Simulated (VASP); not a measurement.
# As in VASP: single point with PBE

Aim: the single point of As with PBE.

Program: VASP 6.6.1. These are calculated values, not measurements. Logs are shortened: lines on timing, memory, paths and dates and some standing lists are left out, and cuts for length are marked.

## (1) The cell of the first run

The cell holds a sheet with vacuum, 2 atoms: a = 3.605 Å, b = 3.605 Å, c = 26.600 Å, α = 90.00°, β = 90.00°, γ = 120.00°.

## (2) Single point, PBE

INCAR

```
SYSTEM = As
PREC = Accurate
ENCUT = 400
EDIFF = 1E-6
ISMEAR = 0
SIGMA = 0.03
LREAL = .FALSE.
LASPH = .TRUE.
NELM = 120
ALGO = Normal
ISIF = 2
LWAVE = .FALSE.
LCHARG = .FALSE.
LDIPOL = .TRUE.
IDIPOL = 3
DIPOL = 0.5 0.5 0.289
GGA = PE
NBANDS = 12
GGA_COMPAT = .FALSE.
NELMDL = -8
```

KPOINTS

```
Automatic mesh
0
G
  12 12 1
  0 0 0
```

POSCAR

```
As
1.0
    3.6048451396      0.0000000000      0.0000000000
   -1.8024225698      3.1218874676      0.0000000000
    0.0000000000      0.0000000000     26.6000000028
As
2
Direct
    0.3333333333      0.6666666667      0.2633235159
    0.6666666667      0.3333333333      0.3156238525
```

Potentials or basis: VASP PAW PBE potentials, release 64 (As).

Run with:

```console
cat potpaw_PBE.64/As/POTCAR > POTCAR
mpirun -np 1 vasp_std > vasp.out
```

OUTCAR:

```text
SYSTEM = As
   PREC = Accurate
   ENCUT = 400
   EDIFF = 1E-6
   ISMEAR = 0
   LREAL = .FALSE.
   LASPH = .TRUE.
   NELM = 120
   ISIF = 2
   GGA = PE
   NELMDL = -8

 ion  position               nearest neighbor table
   1  0.333  0.667  0.263-   2 2.50   2 2.50   2 2.50
   2  0.667  0.333  0.316-   1 2.50   1 2.50   1 2.50

  LATTYP: Found a hexagonal cell.
 ALAT       =     3.6048451396
 C/A-ratio  =     7.3789577562

  Lattice vectors:

 A1 = (   3.6048451396,   0.0000000000,   0.0000000000)
 A2 = (  -1.8024225698,   3.1218874676,   0.0000000000)
 A3 = (   0.0000000000,   0.0000000000,  26.6000000028)

Analysis of symmetry for initial positions (statically):
=====================================================================
 Subroutine PRICEL returns:
 Original cell was already a primitive cell.

 Routine SETGRP: Setting up the symmetry group for a
 hexagonal supercell.

 Subroutine GETGRP returns: Found 12 space group operations
 (whereof  6 operations were pure point group operations)
 out of a pool of 24 trial point group operations.

The static configuration has the point symmetry C_3v.
 The point group associated with its full space group is D_3d.

Analysis of symmetry for dynamics (positions and initial velocities):
=====================================================================
 Subroutine PRICEL returns:
 Original cell was already a primitive cell.

 Routine SETGRP: Setting up the symmetry group for a
 hexagonal supercell.

 Subroutine GETGRP returns: Found 12 space group operations
 (whereof  6 operations were pure point group operations)
 out of a pool of 24 trial point group operations.

The dynamic configuration has the point symmetry C_3v.
 The point group associated with its full space group is D_3d.

 Subroutine INISYM returns: Found 12 space group operations
 (whereof  6 operations are pure point group operations),
 and found     1 'primitive' translations

----------------------------------------------------------------------------------------

                                     Primitive cell

  volume of cell :     299.3543

  direct lattice vectors                    reciprocal lattice vectors
     3.604845140  0.000000000  0.000000000     0.277404427  0.160159521  0.000000000
    -1.802422570  3.121887468  0.000000000     0.000000000  0.320319041  0.000000000
     0.000000000  0.000000000 26.600000003     0.000000000  0.000000000  0.037593985

  length of vectors
     3.604845140  3.604845140 26.600000003     0.320319041  0.320319041  0.037593985

  position of ions in fractional coordinates (direct lattice)
     0.333333333  0.666666667  0.263323516
     0.666666667  0.333333333  0.315623853

  ion indices of the primitive-cell ions
   primitive index   ion index
                 1           1
                 2           2

----------------------------------------------------------------------------------------

 KPOINTS: Automatic mesh

Automatic generation of k-mesh.
 Grid dimensions read from file:
 generate k-points for:   12   12    1

 Generating k-lattice:

  Cartesian coordinates                     Fractional coordinates (reciprocal lattice)
     0.023117036  0.013346627  0.000000000     0.083333333  0.000000000  0.000000000
     0.000000000  0.026693253  0.000000000     0.000000000  0.083333333  0.000000000
     0.000000000  0.000000000  0.037593985     0.000000000  0.000000000  1.000000000

  Length of vectors
     0.026693253  0.026693253  0.037593985

  Shift w.r.t. Gamma in fractional coordinates (k-lattice)
     0.000000000  0.000000000  0.000000000

 Subroutine IBZKPT returns following result:
 ===========================================

 Found     19 irreducible k-points:

 Following reciprocal coordinates:
            Coordinates               Weight
  0.000000  0.000000  0.000000      1.000000
  0.083333  0.000000  0.000000      6.000000
  0.166667  0.000000  0.000000      6.000000
  0.250000  0.000000  0.000000      6.000000
  0.333333  0.000000  0.000000      6.000000
  0.416667 -0.000000  0.000000      6.000000
[... 11 lines left out ...]
  0.333333  0.250000  0.000000     12.000000
  0.333333  0.333333  0.000000      2.000000
   k-points           NKPTS =     19   k-points in BZ     NKDIM =     19   number of bands    NBANDS=     12
   number of dos      NEDOS =    301   number of ions     NIONS =      2
   total plane-waves  NPLWV = 103680
   dimension x,y,z NGX =    24 NGY =   24 NGZ =  180
   dimension x,y,z NGXF=    48 NGYF=   48 NGZF=  360
   ions per type =               2
   NGX,Y,Z   is equivalent  to a cutoff of  11.07, 11.07, 11.25 a.u.
   NGXF,Y,Z  is equivalent  to a cutoff of  22.14, 22.14, 22.50 a.u.
 SYSTEM =  As
   PREC   = accura    normal or accurate (medium, high low for compatibility)
   ISTART =      0    job   : 0-new  1-cont  2-samecut
   ICHARG =      2    charge: 1-file 2-atom 10-const
   ISPIN  =      1    spin polarized calculation?
   LNONCOLLINEAR =      F non collinear calculations
   LSORBIT =      F    spin-orbit coupling
   LASPH  =      T    aspherical Exc in radial PAW
   ENCUT  =  400.0 eV  29.40 Ry    5.42 a.u.   5.88  5.88 43.38*2*pi/ulx,y,z
   NELM   =    120;   NELMIN=  2; NELMDL= -8     # of ELM steps
   EDIFF  = 0.1E-05   stopping-criterion for ELM
   LREAL  =      F    real-space projection
   EDIFFG = 0.1E-04   stopping-criterion for IOM
   NSW    =      0    number of steps for IOM
   IBRION =     -1    ionic relax: 0-MD 1-quasi-New 2-CG
   NFREE  =      0    steps in history (QN), initial steepest desc. (CG)
   ISIF   =      2    stress and relaxation
   ISYM   =      2    0-nonsym 1-usesym 2-fastsym
   POTIM  = 0.5000    time-step for ionic-motion
   TEBEG  =    0.0;   TEEND  =   0.0 temperature during run
   PSTRESS=    0.0 pullay stress
   NELECT =      10.0000    total number of electrons
   NUPDOWN=      -1.0000    fix difference up-down
   EMIN   =  10.00;   EMAX   =-10.00  energy-range for DOS
   EFERMI =   0.00;   METHOD = LEGACY
   ISMEAR =     0;   SIGMA  =   0.03  broadening in eV -4-tet -1-fermi 0-gaus
   EFERMI_NEDOS =   21; number of points for ismear=-14 and -15
   IALGO  =     38    algorithm
   IMIX   =      4    mixing-type and parameters
     AMIX     =   0.40;   BMIX     =  1.00
     AMIX_MAG =   1.60;   BMIX_MAG =  1.00
  volume/ion in A,a.u.               =     149.68      1010.07
  Fermi-wavevector in a.u.,A,eV,Ry     =   0.527246  0.996350  3.782256  0.277988
  Thomas-Fermi vector in A             =   1.548319
   LORBIT       =      0    0 simple, 1 ext, 2 COOP (PROOUT), +10 PAW based schemes
   GGA     = PE    functional components
   LHFCALC =     F    Hartree Fock is set to
   AEXX    =    0.0000 exact exchange contribution
   IVDW    =     0    specifies the selected vdW correction
   LEPSILON=     F    determine dielectric tensor
   LRPA    =     F    only Hartree local field effects (RPA)
 non-spin polarized calculation
 Gauss-broadening in eV      SIGMA  =   0.03
  energy-cutoff  :      400.00
  volume of cell :      299.35
 maximum number of plane-waves:      5474
 NGX is ok and might be reduce to    24

 number of electron      10.0000000 magnetization

 dipolmoment           0.000000      0.000000     -0.000004 electrons x Angstroem

 number of electron       9.9999997 magnetization

 dipolmoment           0.000000      0.000000      0.000002 electrons x Angstroem

 Free energy of the ion-electron system (eV)
  ---------------------------------------------------
  ext. energy  EPLUGINS =         0.00000000
  ---------------------------------------------------
  free energy    TOTEN  =        -9.33312274 eV

  energy without entropy =       -9.33312274  energy(sigma->0) =       -9.33312274

 E-fermi :  -3.8050     XC(G=0):  -1.9800

 val. band max:       -3.9746269726   @ k =   0.0000   0.0000   0.0000
 cond. band min:      -2.3395181924   @ k =   0.3333   0.0000   0.0000
 fundamental gap:      1.6351087801
 Fermi energy:        -3.8050123828

 k-point     1 :       0.0000    0.0000    0.0000
  band No.  band energies     occupation
      1     -17.4416      2.00000
      2     -11.1113      2.00000
      3      -4.4908      2.00000
      4      -3.9746      2.00000
      5      -3.9746      2.00000
      6      -2.0277      0.00000
      7      -0.4625      0.00000
      8      -0.4625      0.00000
      9       0.8994      0.00000
     10       1.1464      0.00000
     11       1.5559      0.00000
     12       1.8449      0.00000

 k-point     2 :       0.0833    0.0000    0.0000
  band No.  band energies     occupation
      1     -17.3495      2.00000
      2     -11.0995      2.00000
      3      -4.8659      2.00000
      4      -4.4465      2.00000
      5      -4.1805      2.00000
      6      -1.4026      0.00000
      7      -0.5730      0.00000
      8      -0.2510      0.00000
      9       1.0293      0.00000
     10       1.2568      0.00000
     11       1.6631      0.00000
     12       1.9546      0.00000

 k-point     3 :       0.1667    0.0000    0.0000
  band No.  band energies     occupation
      1     -17.0758      2.00000
      2     -11.1125      2.00000
      3      -6.1792      2.00000
      4      -4.6374      2.00000
      5      -4.3522      2.00000
      6      -1.7051      0.00000
      7       0.1132      0.00000
      8       0.1665      0.00000
      9       1.3597      0.00000
     10       1.5920      0.00000
     11       1.9795      0.00000
     12       2.2743      0.00000
[... 211 lines left out ...]
 k-point    18 :       0.3333    0.2500    0.0000
  band No.  band energies     occupation
      1     -14.5271      2.00000
      2     -13.3057      2.00000
      3      -8.0965      2.00000
      4      -6.4042      2.00000
      5      -5.4952      2.00000
      6      -1.6917      0.00000
      7       0.1491      0.00000
      8       0.7178      0.00000
      9       3.7736      0.00000
     10       4.3969      0.00000
     11       4.6090      0.00000
     12       5.0798      0.00000

 k-point    19 :       0.3333    0.3333    0.0000
  band No.  band energies     occupation
      1     -13.9012      2.00000
      2     -13.9012      2.00000
      3      -8.3264      2.00000
      4      -5.9311      2.00000
      5      -5.9311      2.00000
      6      -1.9348      0.00000
      7       0.6249      0.00000
      8       0.6249      0.00000
      9       4.1238      0.00000
     10       4.9427      0.00000
     11       4.9427      0.00000
     12       5.7318      0.00000

------------------------ aborting loop because EDIFF is reached ----------------------------------------

 vacuum level on the upper side and lower side of the slab       (xc-potential included)        -0.007        -0.007

  FORCE on cell =-STRESS in cart. coord.  units (eV):
  Direction    XX          YY          ZZ          XY          YZ          ZX
  --------------------------------------------------------------------------------------
  -------------------------------------------------------------------------------------
  Total        0.0745543      0.0745543      0.1120013      0.0000000      0.0000000      0.0000000
  in kB        0.3990230      0.3990230      0.5994435      0.0000000      0.0000000      0.0000000
  external PRESSURE =       0.4658298 kB  Pullay stress =       0.0000000 kB

 VOLUME and BASIS-vectors are now :
 -----------------------------------------------------------------------------
  energy-cutoff  :      400.00
  volume of cell :      299.35
      direct lattice vectors                 reciprocal lattice vectors
     3.604845140  0.000000000  0.000000000     0.277404427  0.160159521  0.000000000
    -1.802422570  3.121887468  0.000000000     0.000000000  0.320319041  0.000000000
     0.000000000  0.000000000 26.600000003     0.000000000  0.000000000  0.037593985

 POSITION                                       TOTAL-FORCE (eV/Angst)
 -----------------------------------------------------------------------------------
     -0.00000      2.08126      7.00441         0.000000      0.000000     -0.085256
      1.80242      1.04063      8.39559        -0.000000      0.000000      0.085256
 -----------------------------------------------------------------------------------
    total drift:                                0.000000     -0.000000      0.000005

  FREE ENERGIE OF THE ION-ELECTRON SYSTEM (eV)
  ---------------------------------------------------
  free  energy   TOTEN  =        -9.3331227392 eV

  energy  without entropy=       -9.3331227392  energy(sigma->0) =       -9.33312274

 vacuum level on the upper side and lower side of the slab         1.407         1.407
```

Wall time 60 s (1 thread of Intel Xeon 8481C, shared host); peak memory 0.3 GiB.

What came out:

| Property | Result |
| --- | --- |
| Free energy | -9.3331 eV |
| Largest force | 0.085 eV/Å |
| Band gap on the k mesh | 1.64 eV (least direct gap 1.95 eV) |

Forces on the atoms (eV/Å):
```
As   0.000  0.000 -0.085
As   0.000  0.000  0.085
```

Levels at points of the mesh, in eV from the valence-band top:
| k point | band 2 | band 3 | band 4 | band 5 | band 6 | band 7 | band 8 | band 9 |
| --- | --- | --- | --- | --- | --- | --- | --- | --- |
| (0.00, 0.00, 0.00) | -7.14 | -0.52 | 0.00 | 0.00 | 1.95 | 3.51 | 3.51 | 4.87 |
| (0.50, 0.00, 0.00) | -9.10 | -3.38 | -1.87 | -1.54 | 1.98 | 3.18 | 4.55 | 6.31 |
